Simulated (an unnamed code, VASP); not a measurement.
SnO in VASP and in the unnamed code

```xyz
4
Lattice="3.4950 0.0000 0.0000 -1.7475 3.0267 0.0000 0.0000 0.0000 5.7504" Properties=species:S:1:pos:R:3 pbc="T T T"
Sn    0.0000    2.0178    2.1457
Sn    1.7475    1.0089    5.0208
O     0.0000    2.0178    0.0000
O     1.7475    1.0089    2.8752
```

Alike in both runs: task relaxation of cell and atoms; functional PBE; k mesh 6 × 6 × 4; occupations gaussian, width 0.1 eV; no spin polarisation.

```csv
,VASP,unnamed code
version,VASP 6.6.1,unnamed code
potentials or method,"VASP PAW PBE potentials, release 64 (Sn_d, O_h), cutoff 910 eV","scalar-relativistic, plane waves, PAW"
valence electrons in the cell,40,40
```

The unnamed code gave:

```
gap on the k mesh at the Fermi level, each at its own relaxed structure (eV) : 1.48
relaxed volume (Å³/atom)                                                     : 21.75
relaxed cell length with the largest relative difference (Å)                 : 8.860
```

Task: Which values does VASP return?

Result: gap on the k mesh at the Fermi level, each at its own relaxed structure (eV): 0.94; relaxed volume (Å³/atom): 20.04; relaxed cell length with the largest relative difference (Å): 6.354.

One of these differences is far larger than is usual between the two programs; its cause wasn't traced.

Noted on VASP's run: the cutoff is short for stress, so the pressure is rough; the volume moved by over 15 %.

How long it took:

- unnamed code: 105 s of wall time on 1 thread of an Arm Neoverse V1, started by `dft run input.yaml --threads 1 --pin off --max-ram 2048MiB --backend cpu --events-out ev --progress --plain --runs-dir out`.

Each time is that of a single run on a host shared with other jobs, which can slow it. The unnamed code's time covers its whole relaxation, of 25 steps. The unnamed code was a development build.
